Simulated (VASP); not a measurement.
# LiTaO3 (R3c) in VASP: further runs, part 2 of 2

VASP 6.6.1.

## (4) Single point, LDA (atoms moved along the polar distortion)

The input, INCAR:

```
SYSTEM = LiTaO3
PREC = Accurate
ENCUT = 750
EDIFF = 1E-6
ISMEAR = 0
SIGMA = 0.01
LREAL = .FALSE.
LASPH = .TRUE.
NELM = 120
ALGO = Normal
ISIF = 2
LWAVE = .FALSE.
LCHARG = .FALSE.
NBANDS = 43
GGA_COMPAT = .FALSE.
```

The input, KPOINTS:

```
regular mesh
0
G
  6 6 6
  0 0 0
```

The input, POSCAR:

```
LiTaO3
1.0
    2.5694762746      1.4834878171      4.5882932872
   -2.5694762746      1.4834878171      4.5882932872
    0.0000000000     -2.9669756393      4.5882932856
Li Ta O
2 2 6
Direct
    0.7431398444      0.7431398444      0.7431398444
    0.2431398444      0.2431398444      0.2431398444
    1.0014313933      1.0014313933      1.0014313933
    0.5014313933      0.5014313933      0.5014313933
    0.2573971777      0.6308966313      0.8760349533
    0.6308966313      0.8760349533      0.2573971777
    0.8760349533      0.2573971777      0.6308966313
    0.3760349533      0.1308966313      0.7573971777
    0.7573971777      0.3760349533      0.1308966313
    0.1308966313      0.7573971777      0.3760349533
```

Potentials or basis: VASP PAW LDA potentials, release 64 (Li_sv, Ta_pv, O).

Command:

```console
$ cat potpaw_LDA.64/Li_sv/POTCAR potpaw_LDA.64/Ta_pv/POTCAR potpaw_LDA.64/O/POTCAR > POTCAR
$ mpirun -np 1 vasp_std > vasp.out
```

OUTCAR:

```text
SYSTEM = LiTaO3
   PREC = Accurate
   ENCUT = 750
   EDIFF = 1E-6
   ISMEAR = 0
   LREAL = .FALSE.
   LASPH = .TRUE.
   NELM = 120
   ISIF = 2

 ion  position               nearest neighbor table
   1  0.743  0.743  0.743-  10 1.95   9 1.95   8 1.95
   2  0.243  0.243  0.243-   5 1.95   7 1.95   6 1.95
   3  0.001  0.001  0.001-   6 1.96   7 1.96   5 1.96   8 2.00  10 2.00   9 2.00
   4  0.501  0.501  0.501-   8 1.96   9 1.96  10 1.96   6 2.00   5 2.00   7 2.00
   5  0.257  0.631  0.876-   2 1.95   3 1.96   4 2.00
   6  0.631  0.876  0.257-   2 1.95   3 1.96   4 2.00
   7  0.876  0.257  0.631-   2 1.95   3 1.96   4 2.00
   8  0.376  0.131  0.757-   1 1.95   4 1.96   3 2.00
   9  0.757  0.376  0.131-   1 1.95   4 1.96   3 2.00
  10  0.131  0.757  0.376-   1 1.95   4 1.96   3 2.00

  LATTYP: Found a trigonal (rhomboedric) cell.
 ALAT       =     5.4640076609
 COS(alpha) =     0.5577206930

  Lattice vectors:

 A1 = (   2.5694762746,   1.4834878171,   4.5882932872)
 A2 = (  -2.5694762746,   1.4834878171,   4.5882932872)
 A3 = (   0.0000000000,  -2.9669756393,   4.5882932856)

Analysis of symmetry for initial positions (statically):
=====================================================================
 Subroutine PRICEL returns:
 Original cell was already a primitive cell.

 Routine SETGRP: Setting up the symmetry group for a
 trigonal (rhombohedral) supercell.

 Subroutine GETGRP returns: Found  6 space group operations
 (whereof  3 operations were pure point group operations)
 out of a pool of 12 trial point group operations.

The static configuration has the point symmetry C_3 .
 The point group associated with its full space group is C_3v.

Analysis of symmetry for dynamics (positions and initial velocities):
=====================================================================
 Subroutine PRICEL returns:
 Original cell was already a primitive cell.

 Routine SETGRP: Setting up the symmetry group for a
 trigonal (rhombohedral) supercell.

 Subroutine GETGRP returns: Found  6 space group operations
 (whereof  3 operations were pure point group operations)
 out of a pool of 12 trial point group operations.

The dynamic configuration has the point symmetry C_3 .
 The point group associated with its full space group is C_3v.

 Subroutine INISYM returns: Found  6 space group operations
 (whereof  3 operations are pure point group operations),
 and found     1 'primitive' translations

----------------------------------------------------------------------------------------

                                     Primitive cell

  volume of cell :     104.9376

  direct lattice vectors                    reciprocal lattice vectors
     2.569476275  1.483487817  4.588293287     0.194592184  0.112347850  0.072648654
    -2.569476275  1.483487817  4.588293287    -0.194592184  0.112347850  0.072648654
     0.000000000 -2.966975639  4.588293286     0.000000000 -0.224695700  0.072648654

  length of vectors
[... 50 lines left out ...]

 Found     32 irreducible k-points:

 Following reciprocal coordinates:
            Coordinates               Weight
  0.000000  0.000000  0.000000      1.000000
  0.166667  0.000000 -0.000000      6.000000
  0.333333  0.000000 -0.000000      6.000000
  0.500000  0.000000  0.000000      3.000000
  0.166667  0.166667 -0.000000      6.000000
  0.333333  0.166667  0.000000     12.000000
[... 16 lines left out ...]
  0.500000  0.500000  0.166667      6.000000
 -0.333333  0.500000  0.166667     12.000000
 [... further k-points ...]
   k-points           NKPTS =     32   k-points in BZ     NKDIM =     32   number of bands    NBANDS=     43
   number of dos      NEDOS =    301   number of ions     NIONS =     10
   total plane-waves  NPLWV = 125000
   dimension x,y,z NGX =    50 NGY =   50 NGZ =   50
   dimension x,y,z NGXF=   100 NGYF=  100 NGZF=  100
   ions per type =               2   2   6
   NGX,Y,Z   is equivalent  to a cutoff of  15.21, 15.21, 15.21 a.u.
   NGXF,Y,Z  is equivalent  to a cutoff of  30.43, 30.43, 30.43 a.u.
 SYSTEM =  LiTaO3
   PREC   = accura    normal or accurate (medium, high low for compatibility)
   ISTART =      0    job   : 0-new  1-cont  2-samecut
   ICHARG =      2    charge: 1-file 2-atom 10-const
   ISPIN  =      1    spin polarized calculation?
   LNONCOLLINEAR =      F non collinear calculations
   LSORBIT =      F    spin-orbit coupling
   LASPH  =      T    aspherical Exc in radial PAW
   ENCUT  =  750.0 eV  55.12 Ry    7.42 a.u.  12.20 12.20 12.20*2*pi/ulx,y,z
   NELM   =    120;   NELMIN=  2; NELMDL= -5     # of ELM steps
   EDIFF  = 0.1E-05   stopping-criterion for ELM
   LREAL  =      F    real-space projection
   EDIFFG = 0.1E-04   stopping-criterion for IOM
   NSW    =      0    number of steps for IOM
   IBRION =     -1    ionic relax: 0-MD 1-quasi-New 2-CG
   NFREE  =      0    steps in history (QN), initial steepest desc. (CG)
   ISIF   =      2    stress and relaxation
   ISYM   =      2    0-nonsym 1-usesym 2-fastsym
   POTIM  = 0.5000    time-step for ionic-motion
   TEBEG  =    0.0;   TEEND  =   0.0 temperature during run
   PSTRESS=    0.0 pullay stress
   NELECT =      64.0000    total number of electrons
   NUPDOWN=      -1.0000    fix difference up-down
   EMIN   =  10.00;   EMAX   =-10.00  energy-range for DOS
   EFERMI =   0.00;   METHOD = LEGACY
   ISMEAR =     0;   SIGMA  =   0.01  broadening in eV -4-tet -1-fermi 0-gaus
   EFERMI_NEDOS =   21; number of points for ismear=-14 and -15
   IALGO  =     38    algorithm
   IMIX   =      4    mixing-type and parameters
     AMIX     =   0.40;   BMIX     =  1.00
     AMIX_MAG =   1.60;   BMIX_MAG =  1.00
  volume/ion in A,a.u.               =      10.49        70.82
  Fermi-wavevector in a.u.,A,eV,Ry     =   1.388325  2.623554 26.224500  1.927446
  Thomas-Fermi vector in A             =   2.512462
   LORBIT       =      0    0 simple, 1 ext, 2 COOP (PROOUT), +10 PAW based schemes
   GGA     = CA    functional components
   LHFCALC =     F    Hartree Fock is set to
   AEXX    =    0.0000 exact exchange contribution
   IVDW    =     0    specifies the selected vdW correction
   LEPSILON=     F    determine dielectric tensor
   LRPA    =     F    only Hartree local field effects (RPA)
 non-spin polarized calculation
 Gauss-broadening in eV      SIGMA  =   0.01
  energy-cutoff  :      750.00
  volume of cell :      104.94
 maximum number of plane-waves:      4923
 NGX is ok and might be reduce to    50
   NGX = 25   NGY = 25   NGZ = 25

 number of electron      64.0000005 magnetization

 Free energy of the ion-electron system (eV)
  ---------------------------------------------------
  ext. energy  EPLUGINS =         0.00000000
  ---------------------------------------------------
  free energy    TOTEN  =       -91.81727936 eV

  energy without entropy =      -91.81727936  energy(sigma->0) =      -91.81727936

 E-fermi :   1.8003     XC(G=0): -11.4142

 val. band max:        1.6759077401   @ k =  -0.1667   0.1667   0.0000
 cond. band min:       4.9134567737   @ k =   0.5000   0.5000   0.0000
 fundamental gap:      3.2375490336
 Fermi energy:         1.8002860877

 k-point     1 :       0.0000    0.0000    0.0000
  band No.  band energies     occupation
      1     -39.8948      2.00000
      2     -39.8920      2.00000
      3     -31.8562      2.00000
      4     -31.8562      2.00000
      5     -31.8303      2.00000
      6     -31.7355      2.00000
[... 1093 lines left out ...]
     42      11.6855      0.00000
     43      12.0768      0.00000

 [... further k-points ...]
[... 5 lines left out ...]
  --------------------------------------------------------------------------------------
  -------------------------------------------------------------------------------------
  Total       -1.5803944     -1.5803944     -2.7465388      0.0000000      0.0000000      0.0000000
  in kB      -24.1293176    -24.1293176    -41.9339042      0.0000000      0.0000000      0.0000000
  external PRESSURE =     -30.0641798 kB  Pullay stress =       0.0000000 kB

 VOLUME and BASIS-vectors are now :
 -----------------------------------------------------------------------------
  energy-cutoff  :      750.00
  volume of cell :      104.94
      direct lattice vectors                 reciprocal lattice vectors
     2.569476275  1.483487817  4.588293287     0.194592184  0.112347850  0.072648654
    -2.569476275  1.483487817  4.588293287    -0.194592184  0.112347850  0.072648654
     0.000000000 -2.966975639  4.588293286     0.000000000 -0.224695700  0.072648654

 POSITION                                       TOTAL-FORCE (eV/Angst)
 -----------------------------------------------------------------------------------
      0.00000     -0.00000     10.22923         0.000000      0.000000     -0.089854
      0.00000     -0.00000      3.34679         0.000000      0.000000     -0.089854
      0.00000     -0.00000      0.01970         0.000000      0.000000     -0.050006
      0.00000     -0.00000      6.90214         0.000000      0.000000     -0.050006
     -0.95970     -1.28140      8.09526        -0.007398     -0.000073      0.046620
     -0.62988      1.47182      8.09526         0.003636      0.006443      0.046620
      1.58958     -0.19042      8.09526         0.003762     -0.006370      0.046620
      0.62988     -1.49515      5.80111        -0.003636      0.006443      0.046620
      0.97990      1.29307      5.80111        -0.003762     -0.006370      0.046620
     -1.60978      0.20209      5.80111         0.007398     -0.000073      0.046620
 -----------------------------------------------------------------------------------
    total drift:                               -0.000000      0.000000      0.000832

  FREE ENERGIE OF THE ION-ELECTRON SYSTEM (eV)
  ---------------------------------------------------
  free  energy   TOTEN  =       -91.8172793628 eV

  energy  without entropy=      -91.8172793628  energy(sigma->0) =      -91.81727936
```

Wall time 9.3 min (1 thread of AMD EPYC 9755, shared host); peak memory 0.36 GiB.

What came out:

- Free energy: -91.8173 eV
- Pressure: -3.0 GPa
- Largest force: 0.090 eV/Å
- Band gap on the k mesh: 3.24 eV (least direct gap 3.32 eV)

Forces in eV/Å, atoms in the order of the input:
```
Li   0.000  0.000 -0.090
Li   0.000  0.000 -0.090
Ta   0.000  0.000 -0.050
Ta   0.000  0.000 -0.050
O   -0.007  0.000  0.047
O    0.004  0.006  0.047
O    0.004 -0.006  0.047
O   -0.004  0.006  0.047
O   -0.004 -0.006  0.047
O    0.007  0.000  0.047
```

Stress tensor (GPa, compression positive):
```
-2.41  0.00  0.00
 0.00 -2.41  0.00
 0.00  0.00 -4.19
```

Caveat: the cell differs from its parent crystal (atoms moved along the polar distortion); the cell stands under tension; spin-orbit coupling is left out, which moves the levels of the heavy elements.

## (5) The runs side by side

```csv
cell,gap on the mesh (eV),pressure (GPa),largest force (eV/Å)
"as given, atomic positions A",3.38,-3.5,0.14
"as given, atomic positions B",3.30,-3.3,0.13
"as given, atomic positions C",3.24,-3.0,0.09
```

Alike in all rows: task single point; level LDA; potentials or basis VASP PAW LDA potentials, release 64 (Li_sv, Ta_pv, O); no spin polarisation; k mesh 6 × 6 × 6; cutoff (eV) 750; smearing gaussian 0.01 eV.

Caveats: the cell stands under tension; spin-orbit coupling is left out, which moves the levels of the heavy elements.

Absolute energies hang on the potentials; compare differences alone.
